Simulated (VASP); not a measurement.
Set up this calculation in VASP 6.6.1, as the native input.

```yaml
Task: electric field gradients
Functional: PBEsol
Potentials_or_basis: VASP PAW PBE potentials, release 64 (Sb)
Cutoff: 400 eV
k_mesh: 13 × 13 × 13
Occupations: fermi-dirac, width 0.05 eV
Spin: no spin polarisation
Dipole_correction: no
Further_INCAR_settings: ALGO = Normal; EDIFF = 1e-08; NBANDS = 8
```

The structure of Sb lies in POSCAR:

```
Sb
1.0
    3.1600000000      0.0000000000      0.0000000000
    0.0000000000      3.1600000000      0.0000000000
    0.0000000000      0.0000000000      3.1916000000
Sb
1
Direct
    0.0000000000      0.0000000000      0.0000000000
```

This isn't the form of Sb at room conditions, which is rhombohedral.

This cell differs from its parent crystal: zz strain of +1 %.

The input as run:

INCAR

```
SYSTEM = Sb
PREC     = Accurate       ! precision mode
ENCUT    = 400            ! plane-wave cutoff, eV
EDIFF    = 1E-8           ! SCF threshold, eV
ISMEAR   = -1             ! smearing method
SIGMA    = 0.05           ! smearing width, eV
LREAL    = .False.        ! projectors in reciprocal space
LASPH    = .True.         ! aspherical terms in the spheres
NELM     = 120            ! most SCF steps
ALGO     = Normal         ! electronic algorithm
ISIF     = 2              ! what is computed and relaxed
LWAVE    = .False.        ! write WAVECAR
LCHARG   = .False.        ! write CHGCAR
GGA      = PS             ! functional
LEFG     = .True.       
NBANDS   = 8              ! bands
GGA_COMPAT= .False.
```

KPOINTS

```
regular mesh
0
Gamma
  13 13 13
  0 0 0
```

Potentials or basis: VASP PAW PBE potentials, release 64 (Sb).

Run with:

```console
$ cat potpaw_PBE.64/Sb/POTCAR > POTCAR
$ mpirun -np 1 vasp_std > vasp.out
```

Results of the run:

```json
{"Pressure": "-5.3 GPa", "Band gap on the k mesh": "zero (an odd number of electrons rules out a gap without spin polarisation)", "Largest electric field gradient by atom": "Sb +4.5 V/Å²"}
```

Caveat: the cell differs from its parent crystal (zz strain of +1 %); the cell stands under tension; without QUAD_EFG the Cq values of the log hold for a quadrupole moment of 1 mb, not for the nuclei; the PAW data sets were made with another functional, which shifts forces and pressure a little; spin-orbit coupling is left out, which moves the levels of the heavy elements; an odd number of electrons without spin polarisation forces a metal; a magnetic or distorted state may lie lower.

Run time: 13 s on 1 thread of Intel Xeon 8481C (shared host), peak memory 0.16 GiB.
